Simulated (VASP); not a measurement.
# NaFeO3 (Pm-3m) in VASP: single point with LDA+U

Aim: the single point of NaFeO3 with LDA+U.

All numbers are computed with VASP 6.6.1; they aren't measurements. Logs are shortened: lines on timing, memory, paths and dates and some standing lists are left out, and cuts for length are marked.

## Step 1: The cell of the first run

Symmetry: Pm-3m, No. 221, cubic system. The conventional cell has a = 3.830 Å, b = 3.830 Å, c = 3.830 Å, α = 90.00°, β = 90.00°, γ = 90.00°. Na (site symmetry m-3m) has 12 O at 2.71 Å and 8 Fe at 3.32 Å within 3.6 Å. Fe (site symmetry m-3m) has 6 O at 1.92 Å within 2.5 Å. O (site symmetry 4/mmm) has 2 Fe at 1.92 Å within 2.5 Å.

## Step 2: Single point, LDA+U, collinear spin, ferromagnetic start

File INCAR:

```
SYSTEM = NaFeO3
PREC = Accurate
ENCUT = 600
EDIFF = 1E-6
ISMEAR = -1
SIGMA = 0.1
LREAL = .FALSE.
LASPH = .TRUE.
NELM = 200
ALGO = Normal
ISIF = 2
LWAVE = .FALSE.
LCHARG = .TRUE.
ISPIN = 2
MAGMOM = 0 3.5 0 0 0
LORBIT = 11
LMAXMIX = 4
LDAU = .TRUE.
LDAUTYPE = 1
LDAUL = -1 2 -1
LDAUU = 0 4.9 0
LDAUJ = 0 0.9 0
LDAUPRINT = 1
GGA = CA
LELF = .TRUE.
LVHAR = .TRUE.
NBANDS = 28
GGA_COMPAT = .FALSE.
```

File KPOINTS:

```
Automatic mesh
0
G
  4 4 4
  0 0 0
```

File POSCAR:

```
NaFeO3
1.0
    3.8304810000      0.0000000000      0.0000000000
    0.0000000000      3.8304810000      0.0000000000
    0.0000000000      0.0000000000      3.8304810000
Na Fe O
1 1 3
Direct
    0.0000000000      0.0000000000      0.0000000000
    0.5000000000      0.5000000000      0.5000000000
    0.5000000000      0.5000000000      0.0000000000
    0.5000000000      0.0000000000      0.5000000000
    0.0000000000      0.5000000000      0.5000000000
```

Potentials or basis: VASP PAW LDA potentials, release 64 (Na_pv, Fe, O).

Command:

```
$ cat potpaw_LDA.64/Na_pv/POTCAR potpaw_LDA.64/Fe/POTCAR potpaw_LDA.64/O/POTCAR > POTCAR
$ mpirun -np 1 vasp_std > vasp.out
```

OUTCAR:

```text
SYSTEM = NaFeO3
   PREC = Accurate
   ENCUT = 600
   EDIFF = 1E-6
   ISMEAR = -1
   LREAL = .FALSE.
   LASPH = .TRUE.
   NELM = 200
   ISIF = 2
   ISPIN = 2
   LORBIT = 11
   GGA = CA

 ion  position               nearest neighbor table
   1  0.000  0.000  0.000-
   2  0.500  0.500  0.500-   3 1.92   4 1.92   5 1.92   3 1.92   4 1.92   5 1.92
   3  0.500  0.500  0.000-   2 1.92   2 1.92
   4  0.500  0.000  0.500-   2 1.92   2 1.92
   5  0.000  0.500  0.500-   2 1.92   2 1.92

  LATTYP: Found a simple cubic cell.
 ALAT       =     3.8304810000

  Lattice vectors:

 A1 = (   3.8304810000,   0.0000000000,   0.0000000000)
 A2 = (   0.0000000000,   3.8304810000,   0.0000000000)
 A3 = (   0.0000000000,   0.0000000000,   3.8304810000)

Analysis of symmetry for initial positions (statically):
=====================================================================
 Subroutine PRICEL returns:
 Original cell was already a primitive cell.

 Routine SETGRP: Setting up the symmetry group for a
 simple cubic supercell.

 Subroutine GETGRP returns: Found 48 space group operations
 (whereof 48 operations were pure point group operations)
 out of a pool of 48 trial point group operations.

The static configuration has the point symmetry O_h .

Analysis of symmetry for dynamics (positions and initial velocities):
=====================================================================
 Subroutine PRICEL returns:
 Original cell was already a primitive cell.

 Routine SETGRP: Setting up the symmetry group for a
 simple cubic supercell.

 Subroutine GETGRP returns: Found 48 space group operations
 (whereof 48 operations were pure point group operations)
 out of a pool of 48 trial point group operations.

The dynamic configuration has the point symmetry O_h .

Analysis of structural, dynamic, and magnetic symmetry:
=====================================================================
 Subroutine PRICEL returns:
 Original cell was already a primitive cell.

 Routine SETGRP: Setting up the symmetry group for a
 simple cubic supercell.

 Subroutine GETGRP returns: Found 48 space group operations
 (whereof 48 operations were pure point group operations)
 out of a pool of 48 trial point group operations.

The overall configuration has the point symmetry O_h .
[... 161 lines left out ...]
  o =  0.9925  v =  0.0000  0.9999  0.0000 -0.0170  0.0000  0.0000  0.0000  0.0000  0.0000  0.0000      0.0000  0.0000  0.0000  0.0000  0.0000  0.0000  0.0000  0.0000  0.0000  0.0000
  o =  0.9925  v =  1.0000  0.0000  0.0000  0.0000  0.0000  0.0000  0.0000  0.0000  0.0000  0.0000      0.0000  0.0000  0.0000  0.0000  0.0000  0.0000  0.0000  0.0000  0.0000  0.0000
  o =  0.9925  v =  0.0000 -0.0170 -0.0000 -0.9999  0.0000  0.0000  0.0000  0.0000  0.0000  0.0000      0.0000  0.0000  0.0000  0.0000  0.0000  0.0000  0.0000  0.0000  0.0000  0.0000

 number of electron      33.0000005 magnetization       4.2438499

 Free energy of the ion-electron system (eV)
  ---------------------------------------------------
  ext. energy  EPLUGINS =         0.00000000
  ---------------------------------------------------
  free energy    TOTEN  =       -30.40022219 eV

  energy without entropy =      -30.30831712  energy(sigma->0) =      -30.35426966

 E-fermi :   0.9707     XC(G=0): -11.0147

 val. band max:        0.9645733393   @ k =   0.5000   0.0000   0.0000
 cond. band min:       0.9710053941   @ k =   0.2500   0.2500   0.2500
 fundamental gap:      0.0064320547
 Fermi energy:         0.9706561801

 spin component 1

 k-point     1 :       0.0000    0.0000    0.0000
  band No.  band energies     occupation
      1     -20.0495      1.00000
      2     -20.0495      1.00000
      3     -20.0495      1.00000
      4     -16.9216      1.00000
      5     -15.4799      1.00000
      6     -15.4799      1.00000
[... 299 lines left out ...]
     27      13.9451      0.00000
     28      16.9056      0.00000
 Fermi energy:         0.9706561801

 spin component 2

 k-point     1 :       0.0000    0.0000    0.0000
  band No.  band energies     occupation
      1     -20.0473      1.00000
      2     -20.0473      1.00000
      3     -20.0473      1.00000
      4     -16.5122      1.00000
      5     -14.8454      1.00000
      6     -14.8454      1.00000
[... 299 lines left out ...]
     27      14.2347      0.00000
     28      17.4719      0.00000

------------------------ aborting loop because EDIFF is reached ----------------------------------------

  FORCE on cell =-STRESS in cart. coord.  units (eV):
  Direction    XX          YY          ZZ          XY          YZ          ZX
  --------------------------------------------------------------------------------------
  -------------------------------------------------------------------------------------
  Total       -5.6387572     -5.6387572     -5.6387572      0.0000000      0.0000000     -0.0000000
  in kB     -160.7437278   -160.7437278   -160.7437278      0.0000000      0.0000000     -0.0000000
  external PRESSURE =    -160.7437278 kB  Pullay stress =       0.0000000 kB

 VOLUME and BASIS-vectors are now :
 -----------------------------------------------------------------------------
  energy-cutoff  :      600.00
  volume of cell :       56.20
      direct lattice vectors                 reciprocal lattice vectors
     3.830481000  0.000000000  0.000000000     0.261063819  0.000000000  0.000000000
     0.000000000  3.830481000  0.000000000     0.000000000  0.261063819  0.000000000
     0.000000000  0.000000000  3.830481000     0.000000000  0.000000000  0.261063819

 POSITION                                       TOTAL-FORCE (eV/Angst)
 -----------------------------------------------------------------------------------
      0.00000      0.00000      0.00000         0.000000      0.000000      0.000000
      1.91524      1.91524      1.91524         0.000000      0.000000      0.000000
      1.91524      1.91524      0.00000         0.000000      0.000000      0.000000
      1.91524      0.00000      1.91524         0.000000      0.000000      0.000000
      0.00000      1.91524      1.91524         0.000000      0.000000      0.000000
 -----------------------------------------------------------------------------------
    total drift:                                0.000000     -0.000000     -0.000000

  FREE ENERGIE OF THE ION-ELECTRON SYSTEM (eV)
  ---------------------------------------------------
  free  energy   TOTEN  =       -30.4002221941 eV

  energy  without entropy=      -30.3083171224  energy(sigma->0) =      -30.35426966

 total charge

# of ion       s       p       d       tot
------------------------------------------
    1        0.035   5.973   0.000   6.008
    2        0.435   0.694   5.940   7.069
    3        1.565   3.314   0.000   4.879
    4        1.565   3.314   0.000   4.879
    5        1.565   3.314   0.000   4.879
--------------------------------------------------
tot          5.165  16.609   5.940  27.714

 magnetization (x)

# of ion       s       p       d       tot
------------------------------------------
    1        0.001   0.000   0.000   0.001
    2        0.020   0.004   3.351   3.375
    3        0.012   0.209   0.000   0.221
    4        0.012   0.209   0.000   0.221
    5        0.012   0.209   0.000   0.221
--------------------------------------------------
tot          0.058   0.633   3.351   4.041
```

stdout:

```text
POSCAR found type information on POSCAR NaFeO
 POSCAR found :  3 types and       5 ions
 scaLAPACK will be used
 LDA part: xc-table for (Slater(with rela. corr.)+CA(PZ))
 , standard interpolation
 POSCAR, INCAR and KPOINTS ok, starting setup
 FFT: planning ... GRIDC
 FFT: planning ... GRID_SOFT
 FFT: planning ... GRID
 WAVECAR not read
 entering main loop
```

It used 31 s of CPU time on 1 thread of Intel(R) Xeon(R) Processor (Emerald Rapids), with other jobs on the host.

What came out:

| Quantity | Value |
| --- | --- |
| Free energy | -30.4002 eV |
| Pressure | -16.1 GPa |
| Net moment | 4.24 μB per cell |
| Site moments | Na +0.00; Fe +3.38; O +0.22 μB |
| Valence electrons inside the program's atomic spheres | Na 6.01; Fe 7.07; O 4.88 |

Levels at points of the mesh, in eV from the Fermi level:
Spin up:
```tsv
k point	band 17	band 18	band 19	band 20	band 21	band 22
(0.00, 0.00, 0.00)	-1.07	-0.75	-0.75	-0.75	5.71	10.94
(0.50, 0.00, 0.00)	-0.93	-0.87	-0.87	-0.01	8.72	9.18
(0.50, 0.50, 0.00)	-0.92	-0.92	-0.04	2.21	9.95	10.87
(0.50, 0.50, 0.50)	-0.02	-0.02	2.21	2.21	8.47	11.88
```
Spin down:
```csv
k point,band 11,band 12,band 13,band 14,band 15,band 16,band 17,band 18
"(0.00, 0.00, 0.00)",-0.52,-0.52,-0.35,-0.35,-0.35,0.69,0.69,0.69
"(0.50, 0.00, 0.00)",-2.11,-2.11,-0.93,-0.41,-0.41,0.72,0.99,2.22
"(0.50, 0.50, 0.00)",-2.09,-2.09,-1.44,-1.44,0.55,1.85,2.22,2.22
"(0.50, 0.50, 0.50)",-3.87,-3.87,0.57,0.57,0.57,2.43,2.43,2.43
```

Eigenvalues of the final occupation matrices:
```
    site  spin  trace               eigenvalues
site 2 d     1   4.66  0.84 0.84 0.99 0.99 0.99
site 2 d     2   1.31  0.20 0.20 0.20 0.36 0.36
```

Caveat: the k points lie up to 0.41 Å⁻¹ apart; a cell with one magnetic atom can't hold antiferromagnetic order, which such compounds often take. The state reached can hang on the start; a lower one may exist.
